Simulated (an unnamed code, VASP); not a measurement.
GaP: VASP beside the unnamed code

```
CELL_PARAMETERS angstrom
3.89332 0.00000 0.00000
0.00000 5.50598 0.00000
0.00000 0.00000 21.84000
ATOMIC_POSITIONS crystal
Ga 0.00000 0.87500 0.36630
Ga 0.50000 0.37500 0.45543
Ga 0.00000 0.87500 0.54457
Ga 0.50000 0.37500 0.63370
P 0.50000 0.62500 0.36630
P 0.00000 0.12500 0.45543
P 0.50000 0.62500 0.54457
P 0.00000 0.12500 0.63370
```

Alike in both runs: task relaxation of the atoms; functional PBE; k mesh 8 × 6 × 1; occupations fermi-dirac, width 0.02 eV; no spin polarisation.

|  | VASP | unnamed code |
| --- | --- | --- |
| version | VASP 6.6.1 | unnamed code |
| potentials or method | VASP PAW PBE potentials, release 64 (Ga_d, P) | PAW with the unnamed code's default frozen-core files, scalar-relativistic |
| plane-wave cutoff (eV) | 520 | 420 |
| valence electrons in the cell | 72 | 72 |

VASP gave:

* gap on the k mesh at the Fermi level, each at its own relaxed structure (eV): 1.37

Q: Which values does the unnamed code return?

A: gap on the k mesh at the Fermi level, each at its own relaxed structure (eV): 1.38.

The unnamed code's warnings: stress scf threshold loose, xc potential rough in thin density.

How long it took:

- unnamed code: 34 s of wall time on 3 threads of an AMD EPYC 9R45 (Zen 5), started by `dft run input.yaml --threads 3 --pin off --max-ram 8192MiB --backend cpu --events-out ev --progress --plain --runs-dir out`.

Each time is that of a single run on a host shared with other jobs, which can slow it. The unnamed code's time covers its whole relaxation, of 6 steps. The unnamed code was a development build. These times show the scale of the cost.
